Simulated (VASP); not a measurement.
# ZrTa2N4 (Pmma) in VASP: further runs, part 2 of 2

VASP 6.6.1.

### 3 Relaxation of cell and atoms, PBE

This run uses another cell than the first one, of 12.54 Å³/atom, 1.026 times its volume.

Contents of INCAR:

```
SYSTEM = ZrTa2N4
PREC = Accurate
ENCUT = 600
EDIFF = 1E-7
ISMEAR = 0
SIGMA = 0.15
LREAL = .FALSE.
LASPH = .TRUE.
NELM = 80
ALGO = Normal
ISIF = 3
LWAVE = .FALSE.
LCHARG = .FALSE.
GGA = PE
IBRION = 2
NSW = 36
EDIFFG = -0.08
```

Contents of KPOINTS:

```
regular mesh
0
G
  1 4 2
  0 0 0
```

Contents of POSCAR:

```
ZrTa2N4
1.0
   10.9000000000      0.0000000000      0.0000000000
    0.0000000000      3.0500000000      0.0000000000
    0.0000000000      0.0000000000      5.2800000000
Zr Ta N
2 4 8
Direct
    0.5000000000      0.0000000000      0.0000000000
    0.0000000000      0.0000000000      0.0000000000
    0.7500000000      0.5000000000      0.8333000000
    0.2500000000      0.0000000000      0.6667000000
    0.2500000000      0.5000000000      0.1667000000
    0.7500000000      0.0000000000      0.3333000000
    0.6100000000      0.0000000000      0.6667000000
    0.3900000000      0.0000000000      0.3333000000
    0.3900000000      0.5000000000      0.8333000000
    0.6100000000      0.5000000000      0.1667000000
    0.8900000000      0.0000000000      0.6667000000
    0.1100000000      0.0000000000      0.3333000000
    0.8900000000      0.5000000000      0.1667000000
    0.1100000000      0.5000000000      0.8333000000
```

Potentials or basis: VASP PAW PBE potentials, release 64 (Zr_sv, Ta_pv, N).

Launch:

```bash
$ cat potpaw_PBE.64/Zr_sv/POTCAR potpaw_PBE.64/Ta_pv/POTCAR potpaw_PBE.64/N/POTCAR > POTCAR
$ mpirun -np 1 vasp_std > vasp.out
```

OUTCAR:

```text
SYSTEM = ZrTa2N4
   PREC = Accurate
   ENCUT = 600
   EDIFF = 1E-7
   ISMEAR = 0
   LREAL = .FALSE.
   LASPH = .TRUE.
   NELM = 80
   ISIF = 3
   GGA = PE
   IBRION = 2
   NSW = 36
   EDIFFG = -0.08

 ion  position               nearest neighbor table
   1  0.500  0.000  0.000-   7 2.13   8 2.13   9 2.13  10 2.13   9 2.13  10 2.13   4 3.24   6 3.24
                             3 3.24   5 3.24   5 3.24   3 3.24
   2  0.000  0.000  0.000-  11 2.13  12 2.13  13 2.13  14 2.13  13 2.13  14 2.13   4 3.24   6 3.24
                             3 3.24   5 3.24   5 3.24   3 3.24
   3  0.750  0.500  0.833-  10 2.33  13 2.33  11 2.33   7 2.33   7 2.33  11 2.33   6 3.05   6 3.05
                             6 3.05   6 3.05   1 3.24   2 3.24   1 3.24   2 3.24
   4  0.250  0.000  0.667-   8 2.33  12 2.33   9 2.33  14 2.33   9 2.33  14 2.33   5 3.05   5 3.05
                             5 3.05   5 3.05   1 3.24   2 3.24
   5  0.250  0.500  0.167-   9 2.33  14 2.33  12 2.33   8 2.33   8 2.33  12 2.33   4 3.05   4 3.05
                             4 3.05   4 3.05   1 3.24   2 3.24   1 3.24   2 3.24
   6  0.750  0.000  0.333-   7 2.33  11 2.33  10 2.33  13 2.33  10 2.33  13 2.33   3 3.05   3 3.05
                             3 3.05   3 3.05   1 3.24   2 3.24
   7  0.610  0.000  0.667-   1 2.13   6 2.33   3 2.33   3 2.33
   8  0.390  0.000  0.333-   1 2.13   4 2.33   5 2.33   5 2.33
   9  0.390  0.500  0.833-   1 2.13   1 2.13   5 2.33   4 2.33   4 2.33
  10  0.610  0.500  0.167-   1 2.13   1 2.13   3 2.33   6 2.33   6 2.33
  11  0.890  0.000  0.667-   2 2.13   6 2.33   3 2.33   3 2.33
  12  0.110  0.000  0.333-   2 2.13   4 2.33   5 2.33   5 2.33
  13  0.890  0.500  0.167-   2 2.13   2 2.13   3 2.33   6 2.33   6 2.33
[... 203 lines left out ...]
  -------------------------------------------------------------------------------------
  Total      -31.4608986      5.4890649    -11.0392626      0.0000000      0.0000000      0.0000000
  in kB     -287.1583480     50.1012647   -100.7605168      0.0000000      0.0000000      0.0000000
  external PRESSURE =    -112.6058667 kB  Pullay stress =       0.0000000 kB
[... 125 lines left out ...]
  FREE ENERGIE OF THE ION-ELECTRON SYSTEM (eV)
  ---------------------------------------------------
  free  energy   TOTEN  =      -146.0642124737 eV

  energy  without entropy=     -145.9911884273  energy(sigma->0) =     -146.02770045

[... ionic steps 4 to 10 ...]

--------------------------------------- Ionic step       11  -------------------------------------------

 number of electron     108.0000000 magnetization

------------------------ aborting loop because EDIFF is reached ----------------------------------------
[... 91 lines left out ...]
--------------------------------------- Ionic step       13  -------------------------------------------

 number of electron     108.0000000 magnetization

 Free energy of the ion-electron system (eV)
  ---------------------------------------------------
  ext. energy  EPLUGINS =         0.00000000
  ---------------------------------------------------
  free energy    TOTEN  =      -147.07279214 eV

  energy without entropy =     -147.00141664  energy(sigma->0) =     -147.03710439

 E-fermi :   6.5034     XC(G=0): -11.8946

 val. band max:        6.4561306989   @ k =   0.0000   0.2500   0.5000
 cond. band min:       6.5270212872   @ k =   0.0000   0.2500   0.5000
 fundamental gap:      0.0708905883
 Fermi energy:         6.5034381853

 k-point     1 :       0.0000    0.0000    0.0000
  band No.  band energies     occupation
      1     -42.3073      2.00000
      2     -42.3070      2.00000
      3     -28.6908      2.00000
      4     -28.6888      2.00000
      5     -28.3060      2.00000
      6     -28.3014      2.00000
[... 432 lines left out ...]
  FREE ENERGIE OF THE ION-ELECTRON SYSTEM (eV)
  ---------------------------------------------------
  free  energy   TOTEN  =      -147.0727921385 eV

  energy  without entropy=     -147.0014166441  energy(sigma->0) =     -147.03710439

 reached required accuracy - stopping structural energy minimisation
```

OSZICAR:

```text
N       E                     dE             d eps       ncg     rms          rms(c)
DAV:   1     0.116904656583E+04    0.11690E+04   -0.64896E+04   768   0.193E+03
DAV:   2    -0.523529509212E+02   -0.12214E+04   -0.11892E+04   880   0.532E+02
DAV:   3    -0.163713590864E+03   -0.11136E+03   -0.11006E+03  1032   0.148E+02
DAV:   4    -0.168664530481E+03   -0.49509E+01   -0.49338E+01  1160   0.268E+01
[... 163 lines left out ...]
DAV:   4    -0.147072794398E+03    0.11743E-04   -0.68077E-05  1040   0.381E-02    0.216E-02
DAV:   5    -0.147072793434E+03    0.96464E-06   -0.82459E-06  1136   0.112E-02    0.113E-02
DAV:   6    -0.147072792498E+03    0.93593E-06   -0.19495E-06  1080   0.581E-03    0.295E-03
DAV:   7    -0.147072792180E+03    0.31762E-06   -0.45951E-07   776   0.291E-03    0.940E-04
DAV:   8    -0.147072792138E+03    0.41509E-07   -0.85529E-08   520   0.140E-03
  13 F= -.14707279E+03 E0= -.14703710E+03  d E =-.532651E-03
```

It took 12 min on 1 thread of AMD EPYC 9R45 (Zen 5), shared host; peak memory 0.31 GiB.

Results:

```
Free energy                            : -147.0728 eV
Relaxed volume                         : 12.23 Å³/atom
Relaxed cell                           : a = 10.672 Å, b = 3.105 Å, c = 5.167 Å, α = 90.00°, β = 90.00°, γ = 90.00°
Space group after relaxing (to 0.05 Å) : Pmma (No. 51)
Energy gained by relaxing              : 411.3 meV/atom
Ionic steps                            : 13
Pressure after relaxing                : 0.0 GPa
Largest force after relaxing           : 0.033 eV/Å
Band gap on the k mesh                 : zero (band 54 reaches 6.78 eV, above the bottom of band 55 at 6.46 eV)
```

Forces in eV/Å, atoms in the order of the input:
```
Zr   0.000  0.000  0.000
Zr   0.000  0.000  0.000
Ta   0.000  0.000  0.033
Ta   0.000  0.000  0.027
Ta   0.000  0.000 -0.033
Ta   0.000  0.000 -0.027
N   -0.005  0.000  0.007
N    0.005  0.000 -0.007
N   -0.009  0.000  0.007
N    0.009  0.000 -0.007
N    0.005  0.000  0.007
N   -0.005  0.000 -0.007
N   -0.009  0.000 -0.007
N    0.009  0.000  0.007
```

The path:
```
step  energy change (eV)  largest force (eV/Å)  pressure (GPa)  volume (Å³)
   1              0.0000                5.1494          -11.26       175.53
   2             -2.8210                3.4914           35.44       153.40
   3             -4.7495                1.6202           10.98       161.30
   4             -4.7625                1.4154           12.57       160.66
   5             -5.0910                1.2528           -8.69       177.38
   6             -5.4317                0.7634           -1.04       170.06
   7             -5.7313                0.3357           -1.20       171.29
   8             -5.7358                0.3272           -1.18       171.43
   9             -5.7436                0.1539            2.59       169.60
  10             -5.7531                0.1036            0.96       170.37
  11             -5.7569                0.1264           -0.40       171.43
  12             -5.7576                0.0867           -0.02       171.13
  13             -5.7581                0.0331           -0.02       171.22
```

Final structure:
```
Zr Ta N
1.0
    10.67202    0.00000    0.00000
     0.00000    3.10512    0.00000
     0.00000    0.00000    5.16688
Zr Ta N
2 4 8
Direct
  0.50000 0.00000 0.00000
  0.00000 0.00000 0.00000
  0.75000 0.50000 0.81730
  0.25000 0.00000 0.65337
  0.25000 0.50000 0.18270
  0.75000 0.00000 0.34663
  0.63147 0.00000 0.67580
  0.36853 0.00000 0.32420
  0.36963 0.50000 0.83985
  0.63037 0.50000 0.16015
  0.86853 0.00000 0.67580
  0.13147 0.00000 0.32420
  0.86963 0.50000 0.16015
  0.13037 0.50000 0.83985
```

Caveat: the k points lie up to 0.61 Å⁻¹ apart in the final cell; spin-orbit coupling is left out, which moves the levels of the heavy elements; the relaxation stopped at a loose force limit of 0.08 eV/Å, so its end isn't a converged minimum.
